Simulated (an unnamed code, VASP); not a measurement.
**One calculation of BN, two programs**

The input POSCAR:

```
BN
1.0
   -2.5439665234      0.0000000000      0.0000000000
   -1.2719832617     -2.2031396357      0.0000000000
   -3.4980811680     -2.0196181040     12.6232348039
B N
6 6
Direct
    0.6094494333      0.6094494333      0.0624165303
    0.3038827667      0.3038827667      0.3957498636
   -0.0016839000     -0.0016839000      0.7290831970
   -0.4878005667     -0.4878005667      0.8957498636
    0.1233327667      0.1233327667      0.2290831970
   -0.1822339000     -0.1822339000      0.5624165303
   -0.1927855433     -0.1927855433      0.9375501364
    0.4183477900      0.4183477900      0.2708834697
    0.1127811233      0.1127811233      0.6042168030
   -0.3733355433     -0.3733355433      0.7708834697
    0.2377977900      0.2377977900      0.1042168030
   -0.0677688767     -0.0677688767      0.4375501364
```

Contents of INCAR.step1:

```
SYSTEM = BN
PREC = Accurate ; ENCUT = 520
ISMEAR = 0 ; SIGMA = 0.05
LREAL = .FALSE. ; LASPH = .TRUE.
NELM = 100 ; NBANDS = 36
GGA = PE ; ALGO = Normal
EDIFF = 1E-4 ; LWAVE = .TRUE.
LCHARG = .FALSE.
```

File INCAR.step2:

```
SYSTEM = BN
PREC = Accurate ; ENCUT = 520
EDIFF = 1E-7 ; ISMEAR = 0
SIGMA = 0.05 ; LREAL = .FALSE.
LASPH = .TRUE. ; NELM = 100
ALGO = Normal ; ISIF = 2
LWAVE = .FALSE. ; LCHARG = .TRUE.
METAGGA = R2SCAN ; LMIXTAU = .TRUE.
LELF = .TRUE. ; LVHAR = .TRUE.
NBANDS = 36 ; ISTART = 1
```

File KPOINTS:

```
Automatic mesh
0
G
  10 10 2
  0 0 0
```

Input for the unnamed code:

```yaml
crystal:
  lattice:
    - [-2.5439665234, 0.0, 0.0]
    - [-1.2719832617, -2.2031396357, 0.0]
    - [-3.498081168, -2.019618104, 12.6232348039]
  atoms:
    - { symbol: B, position: [0.6094494333, 0.6094494333, 0.0624165303] }
    - { symbol: B, position: [0.3038827667, 0.3038827667, 0.3957498636] }
    - { symbol: B, position: [-0.0016839, -0.0016839, 0.729083197] }
    - { symbol: B, position: [-0.4878005667, -0.4878005667, 0.8957498636] }
    - { symbol: B, position: [0.1233327667, 0.1233327667, 0.229083197] }
    - { symbol: B, position: [-0.1822339, -0.1822339, 0.5624165303] }
    - { symbol: "N", position: [-0.1927855433, -0.1927855433, 0.9375501364] }
    - { symbol: "N", position: [0.41834779, 0.41834779, 0.2708834697] }
    - { symbol: "N", position: [0.1127811233, 0.1127811233, 0.604216803] }
    - { symbol: "N", position: [-0.3733355433, -0.3733355433, 0.7708834697] }
    - { symbol: "N", position: [0.23779779, 0.23779779, 0.104216803] }
    - { symbol: "N", position: [-0.0677688767, -0.0677688767, 0.4375501364] }
basis:
  ecutwfc: 500
kpoints:
  mp_grid: { grid: [10, 10, 2] }
hamiltonian:
  xc: r2scan
scf:
  occupations: { method: gaussian, width: 0.05 }
output:
  forces: true
  stress: true
  eigenvalues: true
```

Alike in both runs: task single point; functional r2SCAN; k mesh 10 × 10 × 2; occupations gaussian, width 0.05 eV; no spin polarisation.

```csv
,VASP,unnamed code
version,VASP 6.6.1,unnamed code
potentials or method,"VASP PAW PBE potentials, release 64 (B, N)","scalar-relativistic, plane waves, PAW"
plane-wave cutoff (eV),520,500
valence electrons in the cell,48,48
```

```csv
,VASP,unnamed code,unnamed code less VASP
gap on the k mesh at the Fermi level (eV),5.81,5.84,+0.031
least direct gap on the mesh (eV),8.21,8.23,+0.012
pressure (GPa),1.0,-0.1,-1.11
"traceless stress, the component that is largest in VASP (GPa)",-7.49,-7.51,-0.022
rms of the force components (eV/Å),0.432,0.435,+0.0030
```

VASP's potentials were made for PBE, not for r2SCAN. Atom by atom the forces differ by 0.004 eV/Å (rms over components).

Cost of the runs:

- unnamed code: 7.4 s of wall time on 2 threads of an Intel Xeon 6975P-C (Granite Rapids), started by `dft run input.yaml --threads 2 --pin off --max-ram 5120MiB --backend cpu --events-out ev --progress --plain --runs-dir out`.

Each time is that of a single run on a shared host, so it is rough. A run may also have computed things that aren't shown. The unnamed code was a development build. These times show the scale of the cost.
